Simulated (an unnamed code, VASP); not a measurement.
# Two plane-wave programs on Al2As3

The input INCAR:

```
PREC     = Accurate       # precision mode
ENCUT    = 600            # plane-wave cutoff, eV
EDIFF    = 1E-7           # SCF threshold, eV
ISMEAR   = 0              # smearing method
SIGMA    = 0.1            # smearing width, eV
LREAL    = F              # projectors in reciprocal space
LASPH    = T              # aspherical terms in the spheres
NELM     = 100            # most SCF steps
ALGO     = Normal         # electronic algorithm
ISIF     = 3              # what is computed and relaxed
LWAVE    = F              # write WAVECAR
LCHARG   = F              # write CHGCAR
GGA      = PE             # functional
IBRION   = 2              # ionic algorithm
NSW      = 90             # ionic steps
EDIFFG   = -0.04          # ionic threshold
```

KPOINTS

```
regular mesh
0
Gamma
  6 6 6
```

File POSCAR:

```
Al2As3
1.0
    1.8008585630      1.0397261761      8.3478929353
   -1.8008585630      1.0397261761      8.3478929353
    0.0000000000     -2.0794523522      8.3478929353
Al As
2 3
Direct
    0.4000000000      0.4000000000      0.4000000000
    0.6000000000      0.6000000000      0.6000000000
    0.0000000000      0.0000000000      0.0000000000
    0.2095000000      0.2095000000      0.2095000000
    0.7905000000      0.7905000000      0.7905000000
```

Input for the unnamed code:

```yaml
crystal:
  lattice:
    - [1.800858563, 1.0397261761, 8.3478929353]
    - [-1.800858563, 1.0397261761, 8.3478929353]
    - [0.0, -2.0794523522, 8.3478929353]
  atoms:
    - { symbol: Al, position: [0.4, 0.4, 0.4] }
    - { symbol: Al, position: [0.6, 0.6, 0.6] }
    - { symbol: As, position: [0.0, 0.0, 0.0] }
    - { symbol: As, position: [0.2095, 0.2095, 0.2095] }
    - { symbol: As, position: [0.7905, 0.7905, 0.7905] }
basis:
  ecutwfc: 420
kpoints:
  mp_grid: { grid: [6, 6, 6] }
hamiltonian:
  xc: pbe
scf:
  occupations: { method: gaussian, width: 0.1 }
  lower_state_search: "off"
output:
  forces: true
  stress: true
  eigenvalues: true
relax:
  adjacent_minimum: "off"
  f_tol: 0.04
  max_steps: 70
  cell: { stress_tol: 0.4 }
```

Alike in both runs: task relaxation of cell and atoms; functional PBE; k mesh 6 × 6 × 6; occupations gaussian, width 0.1 eV; no spin polarisation.

```csv
,VASP,unnamed code
version,VASP 6.6.1,unnamed code
potentials or method,"VASP PAW PBE potentials, release 64 (Al, As)","scalar-relativistic, plane waves, PAW"
plane-wave cutoff (eV),600,420
valence electrons in the cell,21,51
```

The unnamed code gave:

- gap on the k mesh at the Fermi level, each at its own relaxed structure (eV): none
- relaxed volume (Å³/atom): 19.41
- relaxed length of the cell vector where the two differ most in proportion (Å): 8.017

Task: Which values does VASP return?

Result: gap on the k mesh at the Fermi level, each at its own relaxed structure (eV): none; relaxed volume (Å³/atom): 19.38; relaxed length of the cell vector where the two differ most in proportion (Å): 8.004.

A gap of «none» marks a metal or a gap that the smearing closes. VASP's potentials hold 21 valence electrons a cell and the unnamed code's 51, so a difference there can come from the potentials and not from the codes.

Run times:

|  | unnamed code | VASP |
| --- | --- | --- |
| wall time | 38 s | not given |
| run on | 1 thread | 1 core |
| processor | Intel Xeon 6975P-C (Granite Rapids) | Intel Xeon Platinum 8259CL (Skylake/Cascade Lake) |
| launch command | `dft run input.yaml --threads 1 --pin off --max-ram 2560MiB --backend cpu --events-out ev --progress --plain --runs-dir out` | `mpirun -np 1 vasp_std > vasp.out` |

Each run was timed once on a host shared with other jobs, which can slow it. The unnamed code's time covers its whole relaxation, of 7 steps. The unnamed code was a development build.
